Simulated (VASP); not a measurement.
A run of VASP 6.6.1:

File POSCAR:

```
SiNi
1.0
    4.4683699753      0.0000000000      0.0000000000
    0.0000000000      4.4683699753      0.0000000000
    0.0000000000      0.0000000000      4.4683699753
Si Ni
4 4
Direct
    0.6530524494      0.1530524494      0.3469475506
    0.1530524494      0.3469475506      0.6530524494
    0.3469475506      0.6530524494      0.1530524494
    0.8469475506      0.8469475506      0.8469475506
    0.3512265394      0.8512265394      0.6487734606
    0.8512265394      0.6487734606      0.3512265394
    0.6487734606      0.3512265394      0.8512265394
    0.1487734606      0.1487734606      0.1487734606
```

INCAR.step1

```
PREC     = Accurate       # precision mode
ENCUT    = 660            # plane-wave cutoff, eV
ISMEAR   = -1             # smearing method
SIGMA    = 0.15           # smearing width, eV
LREAL    = F              # projectors in reciprocal space
LASPH    = T              # aspherical terms in the spheres
NELM     = 120            # most SCF steps
NBANDS   = 38             # bands
GGA      = PE             # functional
ALGO     = Normal         # electronic algorithm
EDIFF    = 1E-5           # SCF threshold, eV
LWAVE    = T              # write WAVECAR
LCHARG   = F              # write CHGCAR
GGA_COMPAT= F
```

The input INCAR.step2:

```
PREC     = Accurate       # precision mode
ENCUT    = 660            # plane-wave cutoff, eV
EDIFF    = 1E-6           # SCF threshold, eV
ISMEAR   = -1             # smearing method
SIGMA    = 0.15           # smearing width, eV
LREAL    = F              # projectors in reciprocal space
LASPH    = T              # aspherical terms in the spheres
NELM     = 120            # most SCF steps
ALGO     = Normal         # electronic algorithm
ISIF     = 2              # what is computed and relaxed
LWAVE    = F              # write WAVECAR
LCHARG   = F              # write CHGCAR
METAGGA  = R2SCAN         # meta-GGA
LMIXTAU  = T            
NBANDS   = 38             # bands
ISTART   = 1            
GGA_COMPAT= F
```

The input KPOINTS:

```
regular mesh
0
Gamma
  8 8 8
```

Potentials or basis: VASP PAW PBE potentials, release 64 (Si, Ni).

Launch:

```sh
$ cat potpaw_PBE.64/Si/POTCAR potpaw_PBE.64/Ni/POTCAR > POTCAR
$ cp INCAR.step1 INCAR
$ mpirun -np 1 vasp_std > vasp.out
$ cp INCAR.step2 INCAR
$ mpirun -np 1 vasp_std > vasp.out
```

Hardware: 1 thread of Oxide Virtual Turin-like Processor (shared host).

How long does it take, and how much memory?

Wall time 23 min on 1 thread of Oxide Virtual Turin-like Processor (shared host), peak memory 0.32 GiB. Counts: k points 45.
